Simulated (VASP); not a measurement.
# Pd (Fm-3m) in VASP: single point with r2SCAN

Aim: the single point of Pd with r2SCAN.

Program: VASP 6.6.1. These are calculated values, not measurements. Logs are shortened: lines on timing, memory, paths and dates and some standing lists are left out, and cuts for length are marked.

## Step 1: The cell of the first run

It takes space group Fm-3m (No. 225, cubic). Conventional cell: a = 3.910 Å, b = 3.910 Å, c = 3.910 Å, α = 90.00°, β = 90.00°, γ = 90.00°. Pd (site symmetry m-3m) has 12 Pd at 2.77 Å within 3.6 Å.

## Step 2: Single point, r2SCAN

POSCAR reads:

```
Pd
1.0
    0.0000000000      1.9552200248      1.9552200248
    1.9552200248      0.0000000000      1.9552200248
    1.9552200248      1.9552200248      0.0000000000
Pd
1
Direct
    0.0000000000      0.0000000000      0.0000000000
```

INCAR.step1 reads:

```
SYSTEM = Pd
PREC     = Accurate       ! precision mode
ENCUT    = 550            ! plane-wave cutoff, eV
ISMEAR   = 0              ! smearing method
SIGMA    = 0.1            ! smearing width, eV
LREAL    = .False.        ! projectors in reciprocal space
LASPH    = .True.         ! aspherical terms in the spheres
NELM     = 120            ! most SCF steps
NBANDS   = 11             ! bands
GGA      = PE             ! functional
ALGO     = Normal         ! electronic algorithm
EDIFF    = 1E-5           ! SCF threshold, eV
LWAVE    = .True.         ! write WAVECAR
LCHARG   = .False.        ! write CHGCAR
GGA_COMPAT= .False.
```

INCAR.step2 reads:

```
SYSTEM = Pd
PREC     = Accurate       ! precision mode
ENCUT    = 550            ! plane-wave cutoff, eV
EDIFF    = 1E-6           ! SCF threshold, eV
ISMEAR   = 0              ! smearing method
SIGMA    = 0.1            ! smearing width, eV
LREAL    = .False.        ! projectors in reciprocal space
LASPH    = .True.         ! aspherical terms in the spheres
NELM     = 120            ! most SCF steps
ALGO     = Normal         ! electronic algorithm
ISIF     = 2              ! what is computed and relaxed
LWAVE    = .False.        ! write WAVECAR
LCHARG   = .True.         ! write CHGCAR
METAGGA  = R2SCAN         ! meta-GGA
LMIXTAU  = .True.       
LELF     = .True.         ! ELF
LVHAR    = .True.       
NBANDS   = 11             ! bands
ISTART   = 1            
GGA_COMPAT= .False.
```

KPOINTS reads:

```
regular mesh
0
Gamma
  18 18 18
  0 0 0
```

Potentials or basis: VASP PAW PBE potentials, release 64 (Pd).

On the command line:

```bash
> cat potpaw_PBE.64/Pd/POTCAR > POTCAR
> cp INCAR.step1 INCAR
> mpirun -np 1 vasp_std > vasp.out
> cp INCAR.step2 INCAR
> mpirun -np 1 vasp_std > vasp.out
```

OUTCAR:

```text
SYSTEM = Pd
   PREC = Accurate
   ENCUT = 550
   EDIFF = 1E-6
   ISMEAR = 0
   LREAL = .False.
   LASPH = .True.
   NELM = 120
   ISIF = 2
   METAGGA = R2SCAN
   ISTART = 1

 ion  position               nearest neighbor table
   1  0.000  0.000  0.000-

  LATTYP: Found a face centered cubic cell.
 ALAT       =     3.9104400496

  Lattice vectors:

 A1 = (   0.0000000000,   1.9552200248,   1.9552200248)
 A2 = (   1.9552200248,   0.0000000000,   1.9552200248)
 A3 = (   1.9552200248,   1.9552200248,   0.0000000000)

Analysis of symmetry for initial positions (statically):
=====================================================================
 Subroutine PRICEL returns:
 Original cell was already a primitive cell.

 Routine SETGRP: Setting up the symmetry group for a
 face centered cubic supercell.

 Subroutine GETGRP returns: Found 48 space group operations
 (whereof 48 operations were pure point group operations)
 out of a pool of 48 trial point group operations.

The static configuration has the point symmetry O_h .

Analysis of symmetry for dynamics (positions and initial velocities):
=====================================================================
 Subroutine PRICEL returns:
 Original cell was already a primitive cell.

 Routine SETGRP: Setting up the symmetry group for a
 face centered cubic supercell.

 Subroutine GETGRP returns: Found 48 space group operations
 (whereof 48 operations were pure point group operations)
 out of a pool of 48 trial point group operations.

The dynamic configuration has the point symmetry O_h .

 Subroutine INISYM returns: Found 48 space group operations
 (whereof 48 operations are pure point group operations),
 and found     1 'primitive' translations

----------------------------------------------------------------------------------------

                                     Primitive cell

  volume of cell :      14.9492

  direct lattice vectors                    reciprocal lattice vectors
     0.000000000  1.955220025  1.955220025    -0.255725695  0.255725695  0.255725695
     1.955220025  0.000000000  1.955220025     0.255725695 -0.255725695  0.255725695
     1.955220025  1.955220025  0.000000000     0.255725695  0.255725695 -0.255725695

  length of vectors
     2.765098676  2.765098676  2.765098676     0.442929897  0.442929897  0.442929897

  position of ions in fractional coordinates (direct lattice)
     0.000000000  0.000000000  0.000000000

  ion indices of the primitive-cell ions
   primitive index   ion index
                 1           1

----------------------------------------------------------------------------------------

 KPOINTS: regular mesh

Automatic generation of k-mesh.
 Grid dimensions read from file:
 generate k-points for:   18   18   18

 Generating k-lattice:

  Cartesian coordinates                     Fractional coordinates (reciprocal lattice)
    -0.014206983  0.014206983  0.014206983     0.055555556  0.000000000  0.000000000
     0.014206983 -0.014206983  0.014206983     0.000000000  0.055555556  0.000000000
     0.014206983  0.014206983 -0.014206983     0.000000000  0.000000000  0.055555556

  Length of vectors
     0.024607216  0.024607216  0.024607216

  Shift w.r.t. Gamma in fractional coordinates (k-lattice)
     0.000000000  0.000000000  0.000000000

 Subroutine IBZKPT returns following result:
 ===========================================

 Found    195 irreducible k-points:

 Following reciprocal coordinates:
            Coordinates               Weight
  0.000000  0.000000  0.000000      1.000000
  0.055556  0.000000  0.000000      8.000000
  0.111111  0.000000  0.000000      8.000000
  0.166667  0.000000  0.000000      8.000000
  0.222222  0.000000  0.000000      8.000000
  0.277778  0.000000  0.000000      8.000000
[... 16 lines left out ...]
 -0.277778  0.055556  0.000000     24.000000
 -0.222222  0.055556  0.000000     24.000000
 [... further k-points ...]
   k-points           NKPTS =    195   k-points in BZ     NKDIM =    195   number of bands    NBANDS=     11
   number of dos      NEDOS =    301   number of ions     NIONS =      1
   total plane-waves  NPLWV =  13824
   dimension x,y,z NGX =    24 NGY =   24 NGZ =   24
   dimension x,y,z NGXF=    48 NGYF=   48 NGZF=   48
   ions per type =               1
   NGX,Y,Z   is equivalent  to a cutoff of  14.43, 14.43, 14.43 a.u.
   NGXF,Y,Z  is equivalent  to a cutoff of  28.86, 28.86, 28.86 a.u.
 SYSTEM =  Pd
   PREC   = accura    normal or accurate (medium, high low for compatibility)
   ISTART =      1    job   : 0-new  1-cont  2-samecut
   ICHARG =      0    charge: 1-file 2-atom 10-const
   ISPIN  =      1    spin polarized calculation?
   LNONCOLLINEAR =      F non collinear calculations
   LSORBIT =      F    spin-orbit coupling
   LASPH  =      T    aspherical Exc in radial PAW
   ENCUT  =  550.0 eV  40.42 Ry    6.36 a.u.   5.29  5.29  5.29*2*pi/ulx,y,z
   NELM   =    120;   NELMIN=  2; NELMDL=  0     # of ELM steps
   EDIFF  = 0.1E-05   stopping-criterion for ELM
   LREAL  =      F    real-space projection
   EDIFFG = 0.1E-04   stopping-criterion for IOM
   NSW    =      0    number of steps for IOM
   IBRION =     -1    ionic relax: 0-MD 1-quasi-New 2-CG
   NFREE  =      0    steps in history (QN), initial steepest desc. (CG)
   ISIF   =      2    stress and relaxation
   ISYM   =      2    0-nonsym 1-usesym 2-fastsym
   POTIM  = 0.5000    time-step for ionic-motion
   TEBEG  =    0.0;   TEEND  =   0.0 temperature during run
   PSTRESS=    0.0 pullay stress
   NELECT =      10.0000    total number of electrons
   NUPDOWN=      -1.0000    fix difference up-down
   EMIN   =  10.00;   EMAX   =-10.00  energy-range for DOS
   EFERMI =   0.00;   METHOD = LEGACY
   ISMEAR =     0;   SIGMA  =   0.10  broadening in eV -4-tet -1-fermi 0-gaus
   EFERMI_NEDOS =   21; number of points for ismear=-14 and -15
   IALGO  =     38    algorithm
   IMIX   =      4    mixing-type and parameters
     AMIX     =   0.40;   BMIX     =  1.00
     AMIX_MAG =   1.60;   BMIX_MAG =  1.00
  volume/ion in A,a.u.               =      14.95       100.88
  Fermi-wavevector in a.u.,A,eV,Ry     =   1.431757  2.705628 27.890950  2.049927
  Thomas-Fermi vector in A             =   2.551458
   LORBIT       =      0    0 simple, 1 ext, 2 COOP (PROOUT), +10 PAW based schemes
   METAGGA = R2SCAN    functional components
   LHFCALC =     F    Hartree Fock is set to
   AEXX    =    0.0000 exact exchange contribution
   IVDW    =     0    specifies the selected vdW correction
   LEPSILON=     F    determine dielectric tensor
   LRPA    =     F    only Hartree local field effects (RPA)
 non-spin polarized calculation
 Gauss-broadening in eV      SIGMA  =   0.10
  energy-cutoff  :      550.00
  volume of cell :       14.95
 maximum number of plane-waves:       452
 NGX is ok and might be reduce to    24

 number of electron       9.9999998 magnetization

 Free energy of the ion-electron system (eV)
  ---------------------------------------------------
  ext. energy  EPLUGINS =         0.00000000
  ---------------------------------------------------
  free energy    TOTEN  =       -22.95474605 eV

  energy without entropy =      -22.94376633  energy(sigma->0) =      -22.94925619

 E-fermi :   9.3833     XC(G=0): -14.0332

 val. band max:        9.3678323320   @ k =   0.5000   0.1111   0.0000
 cond. band min:       9.3911640350   @ k =  -0.4444   0.3889   0.1111
 fundamental gap:      0.0233317030
 Fermi energy:         9.3833368130

 k-point     1 :       0.0000    0.0000    0.0000
  band No.  band energies     occupation
      1       2.3016      2.00000
      2       6.5294      2.00000
      3       6.5294      2.00000
      4       6.5294      2.00000
      5       8.1039      2.00000
      6       8.1039      2.00000
      7      27.4001      0.00000
      8      31.8861      0.00000
      9      32.3094      0.00000
     10      32.3094      0.00000
     11      32.3094      0.00000

 k-point     2 :       0.0556    0.0000    0.0000
  band No.  band energies     occupation
      1       2.4168      2.00000
      2       6.4891      2.00000
      3       6.5691      2.00000
      4       6.5691      2.00000
      5       8.0851      2.00000
      6       8.0851      2.00000
      7      27.5167      0.00000
      8      31.4942      0.00000
      9      31.9226      0.00000
     10      32.4356      0.00000
     11      32.4356      0.00000

 k-point     3 :       0.1111    0.0000    0.0000
  band No.  band energies     occupation
      1       2.7490      2.00000
      2       6.3899      2.00000
      3       6.6727      2.00000
      4       6.6727      2.00000
      5       8.0466      2.00000
      6       8.0466      2.00000
      7      27.7627      0.00000
      8      29.9309      0.00000
      9      31.9074      0.00000
     10      32.7923      0.00000
     11      32.7923      0.00000

 k-point     4 :       0.1667    0.0000    0.0000
  band No.  band energies     occupation
      1       3.2467      2.00000
      2       6.3031      2.00000
      3       6.7863      2.00000
      4       6.7863      2.00000
      5       8.0453      2.00000
      6       8.0453      2.00000
      7      27.3536      0.00000
      8      28.7650      0.00000
      9      31.9031      0.00000
     10      33.3038      0.00000
     11      33.3038      0.00000
[... 239 lines left out ...]
 k-point    22 :      -0.3333    0.0556    0.0000
  band No.  band energies     occupation
      1       4.2743      2.00000
      2       6.5954      2.00000
      3       6.6757      2.00000
      4       7.7981      2.00000
      5       8.6655      2.00000
      6       9.4537      0.31954
      7      20.6759      0.00000
      8      27.5546      0.00000
      9      31.3098      0.00000
     10      31.9237      0.00000
     11      33.4840      0.00000

 k-point    23 :      -0.2778    0.0556    0.0000
  band No.  band energies     occupation
      1       4.2639      2.00000
      2       6.6806      2.00000
      3       6.7927      2.00000
      4       6.9813      2.00000
      5       8.3028      2.00000
      6       8.9291      2.00000
      7      22.7959      0.00000
      8      28.0533      0.00000
      9      31.8110      0.00000
     10      32.0487      0.00000
     11      34.9485      0.00000

 k-point    24 :      -0.2222    0.0556    0.0000
  band No.  band energies     occupation
      1       4.0201      2.00000
      2       6.3449      2.00000
      3       6.8517      2.00000
      4       6.8801      2.00000
      5       8.0033      2.00000
      6       8.5397      2.00000
      7      24.9280      0.00000
      8      28.4566      0.00000
      9      31.8858      0.00000
     10      32.4406      0.00000
     11      35.0054      0.00000

 [... further k-points ...]

------------------------ aborting loop because EDIFF is reached ----------------------------------------

  FORCE on cell =-STRESS in cart. coord.  units (eV):
  Direction    XX          YY          ZZ          XY          YZ          ZX
  --------------------------------------------------------------------------------------
  -------------------------------------------------------------------------------------
  Total        0.0172703      0.0172703      0.0172703     -0.0000000      0.0000000     -0.0000000
  in kB        1.8509449      1.8509449      1.8509449     -0.0000000      0.0000000     -0.0000000
  external PRESSURE =       1.8509449 kB  Pullay stress =       0.0000000 kB

 VOLUME and BASIS-vectors are now :
 -----------------------------------------------------------------------------
  energy-cutoff  :      550.00
  volume of cell :       14.95
      direct lattice vectors                 reciprocal lattice vectors
     0.000000000  1.955220025  1.955220025    -0.255725695  0.255725695  0.255725695
     1.955220025  0.000000000  1.955220025     0.255725695 -0.255725695  0.255725695
     1.955220025  1.955220025  0.000000000     0.255725695  0.255725695 -0.255725695

 POSITION                                       TOTAL-FORCE (eV/Angst)
 -----------------------------------------------------------------------------------
      0.00000      0.00000      0.00000         0.000000      0.000000      0.000000
 -----------------------------------------------------------------------------------
    total drift:                               -0.000000      0.000000      0.000000

  FREE ENERGIE OF THE ION-ELECTRON SYSTEM (eV)
  ---------------------------------------------------
  free  energy   TOTEN  =       -22.9547460534 eV

  energy  without entropy=      -22.9437663344  energy(sigma->0) =      -22.94925619
```

It took 2.5 min on 1 thread of AMD EPYC (Zen 3), shared host; peak memory 0.14 GiB.

What came out:

| Item | Value |
| --- | --- |
| Free energy | -22.9547 eV |
| Pressure | 0.2 GPa |
| Band gap on the k mesh | zero (bands 5 and 6 overlap by 1.64 eV) |

Caveat: the PAW data sets were made with another functional, which shifts forces and pressure a little.

The gap in the log of VASP goes by the Fermi energy; the results here count the filled bands.